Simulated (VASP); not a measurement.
# LaZn (Pm-3m) in VASP: relaxation of cell and atoms with LDA

Aim: the relaxation of cell and atoms of LaZn with LDA.

All numbers are computed with VASP 6.6.1; they aren't measurements. Logs are shortened: lines on timing, memory, paths and dates and some standing lists are left out, and cuts for length are marked.

### 1 The cell of the first run

Symmetry: Pm-3m, No. 221, cubic system. The conventional cell has a = 3.750 Å, b = 3.750 Å, c = 3.750 Å, α = 90.00°, β = 90.00°, γ = 90.00°. La (site symmetry m-3m) has 8 Zn at 3.25 Å and 6 La at 3.75 Å within 4.3 Å. Within 4.3 Å of Zn (site symmetry m-3m) lie 8 La at 3.25 Å and 6 Zn at 3.75 Å.

### 2 Relaxation of cell and atoms, LDA

File INCAR:

```
PREC = Accurate
ENCUT = 500
EDIFF = 1E-7
ISMEAR = -1
SIGMA = 0.08
LREAL = False
LASPH = True
NELM = 200
ALGO = Normal
ISIF = 3
LWAVE = False
LCHARG = False
IBRION = 2
NSW = 100
EDIFFG = -0.002
GGA_COMPAT = False
NELMIN = 4
LMAXMIX = 6
```

File KPOINTS:

```
Automatic mesh
0
Gamma
  10 10 10
```

File POSCAR:

```
LaZn
1.0
    3.7500000000      0.0000000000      0.0000000000
    0.0000000000      3.7500000000      0.0000000000
    0.0000000000      0.0000000000      3.7500000000
La Zn
1 1
Direct
    0.5000000000      0.5000000000      0.5000000000
    0.0000000000      0.0000000000      0.0000000000
```

Potentials or basis: VASP PAW LDA potentials, release 64 (La, Zn).

Command:

```sh
$ cat potpaw_LDA.64/La/POTCAR potpaw_LDA.64/Zn/POTCAR > POTCAR
$ mpirun -np 1 vasp_std > vasp.out
```

OUTCAR:

```text
PREC = Accurate
   ENCUT = 500
   EDIFF = 1E-7
   ISMEAR = -1
   LREAL = False
   LASPH = True
   NELM = 200
   ISIF = 3
   IBRION = 2
   NSW = 100
   EDIFFG = -0.002
   NELMIN = 4

 ion  position               nearest neighbor table
   1  0.500  0.500  0.500-   2 3.25   2 3.25   2 3.25   2 3.25   2 3.25   2 3.25   2 3.25   2 3.25

   2  0.000  0.000  0.000-   1 3.25   1 3.25   1 3.25   1 3.25   1 3.25   1 3.25   1 3.25   1 3.25

  LATTYP: Found a simple cubic cell.
 ALAT       =     3.7500000000

  Lattice vectors:

 A1 = (   3.7500000000,   0.0000000000,   0.0000000000)
 A2 = (   0.0000000000,   3.7500000000,   0.0000000000)
 A3 = (   0.0000000000,   0.0000000000,   3.7500000000)

Analysis of symmetry for initial positions (statically):
=====================================================================
 Subroutine PRICEL returns:
 Original cell was already a primitive cell.

 Routine SETGRP: Setting up the symmetry group for a
 simple cubic supercell.

 Subroutine GETGRP returns: Found 48 space group operations
 (whereof 48 operations were pure point group operations)
 out of a pool of 48 trial point group operations.

The static configuration has the point symmetry O_h .

Analysis of symmetry for dynamics (positions and initial velocities):
=====================================================================
 Subroutine PRICEL returns:
 Original cell was already a primitive cell.

 Routine SETGRP: Setting up the symmetry group for a
 simple cubic supercell.

 Subroutine GETGRP returns: Found 48 space group operations
 (whereof 48 operations were pure point group operations)
 out of a pool of 48 trial point group operations.

The dynamic configuration has the point symmetry O_h .

 Subroutine INISYM returns: Found 48 space group operations
 (whereof 48 operations are pure point group operations),
 and found     1 'primitive' translations

----------------------------------------------------------------------------------------

                                     Primitive cell

  volume of cell :      52.7344

  direct lattice vectors                    reciprocal lattice vectors
     3.750000000  0.000000000  0.000000000     0.266666667  0.000000000  0.000000000
     0.000000000  3.750000000  0.000000000     0.000000000  0.266666667  0.000000000
     0.000000000  0.000000000  3.750000000     0.000000000  0.000000000  0.266666667

  length of vectors
     3.750000000  3.750000000  3.750000000     0.266666667  0.266666667  0.266666667

  position of ions in fractional coordinates (direct lattice)
     0.500000000  0.500000000  0.500000000
     0.000000000  0.000000000  0.000000000

  ion indices of the primitive-cell ions
   primitive index   ion index
                 1           1
                 2           2

----------------------------------------------------------------------------------------

 KPOINTS: Automatic mesh

Automatic generation of k-mesh.
 Grid dimensions read from file:
 generate k-points for:   10   10   10

 Generating k-lattice:

  Cartesian coordinates                     Fractional coordinates (reciprocal lattice)
     0.026666667  0.000000000  0.000000000     0.100000000  0.000000000  0.000000000
     0.000000000  0.026666667  0.000000000     0.000000000  0.100000000  0.000000000
     0.000000000  0.000000000  0.026666667     0.000000000  0.000000000  0.100000000

  Length of vectors
     0.026666667  0.026666667  0.026666667

  Shift w.r.t. Gamma in fractional coordinates (k-lattice)
     0.000000000  0.000000000  0.000000000

 Subroutine IBZKPT returns following result:
 ===========================================

 Found     56 irreducible k-points:

 Following reciprocal coordinates:
            Coordinates               Weight
  0.000000  0.000000  0.000000      1.000000
  0.100000  0.000000  0.000000      6.000000
  0.200000  0.000000  0.000000      6.000000
  0.300000  0.000000  0.000000      6.000000
  0.400000  0.000000  0.000000      6.000000
  0.500000  0.000000  0.000000      3.000000
[... 16 lines left out ...]
  0.200000  0.100000  0.100000     24.000000
  0.300000  0.100000  0.100000     24.000000
 [... further k-points ...]
   k-points           NKPTS =     56   k-points in BZ     NKDIM =     56   number of bands    NBANDS=     15
   number of dos      NEDOS =    301   number of ions     NIONS =      2
   total plane-waves  NPLWV =  21952
   dimension x,y,z NGX =    28 NGY =   28 NGZ =   28
   dimension x,y,z NGXF=    56 NGYF=   56 NGZF=   56
   ions per type =               1   1
   NGX,Y,Z   is equivalent  to a cutoff of  12.41, 12.41, 12.41 a.u.
   NGXF,Y,Z  is equivalent  to a cutoff of  24.83, 24.83, 24.83 a.u.
 SYSTEM =  unknown system
   PREC   = accura    normal or accurate (medium, high low for compatibility)
   ISTART =      0    job   : 0-new  1-cont  2-samecut
   ICHARG =      2    charge: 1-file 2-atom 10-const
   ISPIN  =      1    spin polarized calculation?
   LNONCOLLINEAR =      F non collinear calculations
   LSORBIT =      F    spin-orbit coupling
   LASPH  =      T    aspherical Exc in radial PAW
   ENCUT  =  500.0 eV  36.75 Ry    6.06 a.u.   6.84  6.84  6.84*2*pi/ulx,y,z
   NELM   =    200;   NELMIN=  4; NELMDL= -5     # of ELM steps
   EDIFF  = 0.1E-06   stopping-criterion for ELM
   LREAL  =      F    real-space projection
   EDIFFG = -.2E-02   stopping-criterion for IOM
   NSW    =    100    number of steps for IOM
   IBRION =      2    ionic relax: 0-MD 1-quasi-New 2-CG
   NFREE  =      1    steps in history (QN), initial steepest desc. (CG)
   ISIF   =      3    stress and relaxation
   ISYM   =      2    0-nonsym 1-usesym 2-fastsym
   POTIM  = 0.5000    time-step for ionic-motion
   TEBEG  =    0.0;   TEEND  =   0.0 temperature during run
   PSTRESS=    0.0 pullay stress
   NELECT =      23.0000    total number of electrons
   NUPDOWN=      -1.0000    fix difference up-down
   EMIN   =  10.00;   EMAX   =-10.00  energy-range for DOS
   EFERMI =   0.00;   METHOD = LEGACY
   ISMEAR =    -1;   SIGMA  =   0.08  broadening in eV -4-tet -1-fermi 0-gaus
   EFERMI_NEDOS =   21; number of points for ismear=-14 and -15
   IALGO  =     38    algorithm
   IMIX   =      4    mixing-type and parameters
     AMIX     =   0.40;   BMIX     =  1.00
     AMIX_MAG =   1.60;   BMIX_MAG =  1.00
  volume/ion in A,a.u.               =      26.37       177.93
  Fermi-wavevector in a.u.,A,eV,Ry     =   1.241517  2.346128 20.971553  1.541366
  Thomas-Fermi vector in A             =   2.375912
   LORBIT       =      0    0 simple, 1 ext, 2 COOP (PROOUT), +10 PAW based schemes
   GGA     = CA    functional components
   LHFCALC =     F    Hartree Fock is set to
   AEXX    =    0.0000 exact exchange contribution
   IVDW    =     0    specifies the selected vdW correction
   LEPSILON=     F    determine dielectric tensor
   LRPA    =     F    only Hartree local field effects (RPA)
 conjugate gradient relaxation of ions
 non-spin polarized calculation
  energy-cutoff  :      500.00
  volume of cell :       52.73
 maximum number of plane-waves:      1357
 NGX is ok and might be reduce to    28

--------------------------------------- Ionic step        1  -------------------------------------------

 number of electron      23.0000032 magnetization

 Free energy of the ion-electron system (eV)
  ---------------------------------------------------
  ext. energy  EPLUGINS =         0.00000000
  ---------------------------------------------------
  free energy    TOTEN  =        -7.95950781 eV

  energy without entropy =       -7.91401559  energy(sigma->0) =       -7.93676170

------------------------ aborting loop because EDIFF is reached ----------------------------------------

  FORCE on cell =-STRESS in cart. coord.  units (eV):
  Direction    XX          YY          ZZ          XY          YZ          ZX
  --------------------------------------------------------------------------------------
  -------------------------------------------------------------------------------------
  Total       -1.3368445     -1.3368445     -1.3368445      0.0000000     -0.0000000      0.0000000
  in kB      -40.6160476    -40.6160476    -40.6160476      0.0000000     -0.0000000      0.0000000
  external PRESSURE =     -40.6160476 kB  Pullay stress =       0.0000000 kB

 VOLUME and BASIS-vectors are now :
 -----------------------------------------------------------------------------
  energy-cutoff  :      500.00
  volume of cell :       52.73
      direct lattice vectors                 reciprocal lattice vectors
     3.750000000  0.000000000  0.000000000     0.266666667  0.000000000  0.000000000
     0.000000000  3.750000000  0.000000000     0.000000000  0.266666667  0.000000000
     0.000000000  0.000000000  3.750000000     0.000000000  0.000000000  0.266666667
[... 145 lines left out ...]
 POSITION                                       TOTAL-FORCE (eV/Angst)
 -----------------------------------------------------------------------------------
      1.82402      1.82402      1.82402         0.000000     -0.000000      0.000000
      3.64804      0.00000     -0.00000        -0.000000      0.000000      0.000000
 -----------------------------------------------------------------------------------
    total drift:                                0.000000      0.000000     -0.000000

  FREE ENERGIE OF THE ION-ELECTRON SYSTEM (eV)
  ---------------------------------------------------
  free  energy   TOTEN  =        -8.0165514461 eV

  energy  without entropy=       -7.9749112471  energy(sigma->0) =       -7.99573135

--------------------------------------- Ionic step        6  -------------------------------------------

 number of electron      22.9999974 magnetization

 Free energy of the ion-electron system (eV)
  ---------------------------------------------------
  ext. energy  EPLUGINS =         0.00000000
  ---------------------------------------------------
  free energy    TOTEN  =        -8.01655308 eV

  energy without entropy =       -7.97493160  energy(sigma->0) =       -7.99574234

 E-fermi :   6.7639     XC(G=0): -10.7488

 val. band max:        6.7491597928   @ k =   0.5000   0.3000   0.1000
 cond. band min:       6.7842008156   @ k =   0.3000   0.1000   0.1000
 fundamental gap:      0.0350410228
 Fermi energy:         6.7639224192

 k-point     1 :       0.0000    0.0000    0.0000
  band No.  band energies     occupation
      1     -25.7691      2.00000
      2      -9.0936      2.00000
      3      -9.0936      2.00000
      4      -9.0936      2.00000
      5      -0.5218      2.00000
      6      -0.5218      2.00000
      7      -0.3510      2.00000
      8      -0.3510      2.00000
      9      -0.3510      2.00000
     10       0.5156      2.00000
     11       6.2852      1.99498
     12       6.2852      1.99498
     13       8.5523      0.00000
     14       8.5523      0.00000
     15       8.5523      0.00000
[... 397 lines left out ...]
 k-point    24 :       0.3000    0.1000    0.1000
  band No.  band energies     occupation
      1     -25.6880      2.00000
      2      -9.8053      2.00000
      3      -9.1333      2.00000
      4      -9.1185      2.00000
      5      -0.4591      2.00000
      6      -0.3827      2.00000
      7      -0.3606      2.00000
      8      -0.3464      2.00000
      9      -0.3438      2.00000
     10       2.1360      2.00000
     11       6.0085      1.99984
     12       6.7842      0.87393
     13       7.8498      0.00000
     14       8.1817      0.00000
     15       8.4784      0.00000

 [... further k-points ...]

------------------------ aborting loop because EDIFF is reached ----------------------------------------

  FORCE on cell =-STRESS in cart. coord.  units (eV):
  Direction    XX          YY          ZZ          XY          YZ          ZX
  --------------------------------------------------------------------------------------
  -------------------------------------------------------------------------------------
  Total        0.0003689      0.0003689      0.0003689      0.0000000      0.0000000      0.0000000
  in kB        0.0121807      0.0121807      0.0121807      0.0000000      0.0000000      0.0000000
  external PRESSURE =       0.0121807 kB  Pullay stress =       0.0000000 kB

 VOLUME and BASIS-vectors are now :
 -----------------------------------------------------------------------------
  energy-cutoff  :      500.00
  volume of cell :       48.53
      direct lattice vectors                 reciprocal lattice vectors
     3.647481065  0.000000000 -0.000000000     0.274161807 -0.000000000 -0.000000000
     0.000000000  3.647481065  0.000000000    -0.000000000  0.274161807  0.000000000
     0.000000000 -0.000000000  3.647481065     0.000000000 -0.000000000  0.274161807

 POSITION                                       TOTAL-FORCE (eV/Angst)
 -----------------------------------------------------------------------------------
      1.82374      1.82374      1.82374         0.000000     -0.000000      0.000000
      0.00000      0.00000      0.00000        -0.000000      0.000000      0.000000
 -----------------------------------------------------------------------------------
    total drift:                               -0.000000      0.000000      0.000000

  FREE ENERGIE OF THE ION-ELECTRON SYSTEM (eV)
  ---------------------------------------------------
  free  energy   TOTEN  =        -8.0165530849 eV

  energy  without entropy=       -7.9749316020  energy(sigma->0) =       -7.99574234

 reached required accuracy - stopping structural energy minimisation
```

It took 2.6 min on 1 thread of Intel Xeon 8481C, shared host; peak memory 0.19 GiB.

What came out:

```
Free energy                           : -8.0166 eV
Relaxed volume                        : 24.26 Å³/atom
Relaxed cell                          : a = 3.647 Å, b = 3.647 Å, c = 3.647 Å, α = 90.00°, β = 90.00°, γ = 90.00°
Space group after relaxing (to 0.1 Å) : Pm-3m (No. 221)
Energy gained by relaxing             : 28.5 meV/atom
Ionic steps                           : 6
Pressure after relaxing               : 0.0 GPa
Band gap on the k mesh                : zero (an odd number of electrons rules out a gap without spin polarisation)
```

The path:
```tsv
step	energy change (eV)	largest force (eV/Å)	pressure (GPa)	volume (Å³)
1	0.0000	0.0000	-4.06	52.73
2	-0.0550	0.0000	0.90	47.80
3	-0.0570	0.0000	-0.02	48.52
4	-0.0570	0.0000	0.11	48.44
5	-0.0570	0.0000	-0.03	48.55
6	-0.0570	0.0000	0.00	48.53
```

Final structure:
```xyz
2
Lattice="3.6475 0.0000 0.0000 0.0000 3.6475 0.0000 0.0000 0.0000 3.6475" Properties=species:S:1:pos:R:3 pbc="T T T"
La    1.8237    1.8237    1.8237
Zn    0.0000    0.0000    0.0000
```

Caveat: spin-orbit coupling is left out, which moves the levels of the heavy elements. LDA usually gives volumes a few per cent too small.

The gap in the log of VASP goes by the Fermi energy; the results here count the filled bands.